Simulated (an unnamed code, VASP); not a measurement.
Two plane-wave programs on C

```
CELL_PARAMETERS angstrom
0.00000 1.76572 1.76572
1.76572 0.00000 1.76572
1.76572 1.76572 0.00000
ATOMIC_POSITIONS crystal
C 0.00000 0.00000 0.00000
C 0.25000 0.25000 0.25000
```

Alike in both runs: functional LDA; k mesh 12 × 12 × 12; occupations gaussian, width 0.02 eV; no spin polarisation.

The unnamed code relaxed the structure, and its values are those at the end. VASP's run is a single point on that final structure, the one shown.

```csv
,VASP,unnamed code
version,VASP 6.6.1,unnamed code
potentials or method,"VASP PAW LDA potentials, release 64 (C), cutoff 600 eV","scalar-relativistic, plane waves, PAW"
valence electrons in the cell,8,8
```

The unnamed code gave:

- gap on the k mesh at the Fermi level (eV): 4.20
- least direct gap on the mesh (eV): 5.62
- pressure (GPa): 0.0

**Question.** Estimate VASP's values.

**Answer.** gap on the k mesh at the Fermi level (eV): 4.20; least direct gap on the mesh (eV): 5.63; pressure (GPa): 0.9.

LDA's correlation is that of Perdew and Zunger in VASP and of Perdew and Wang (1992) in the unnamed code.

Cost of the runs:

|  | unnamed code | VASP |
| --- | --- | --- |
| wall time | 0.56 s | not given |
| run on | 4 threads | 1 core |
| processor | Intel Xeon 6975P-C (Granite Rapids) | Intel Xeon 6975P-C (Granite Rapids) |
| launch command | `dft run input.yaml --threads 4 --pin off --max-ram 10240MiB --backend cpu --events-out ev --progress --plain --runs-dir out` | `mpirun -np 1 vasp_std > vasp.out` |

Each time is that of a single run on a shared host, so it is rough. The unnamed code's time covers its whole relaxation, of 4 steps. The unnamed code was a development build.
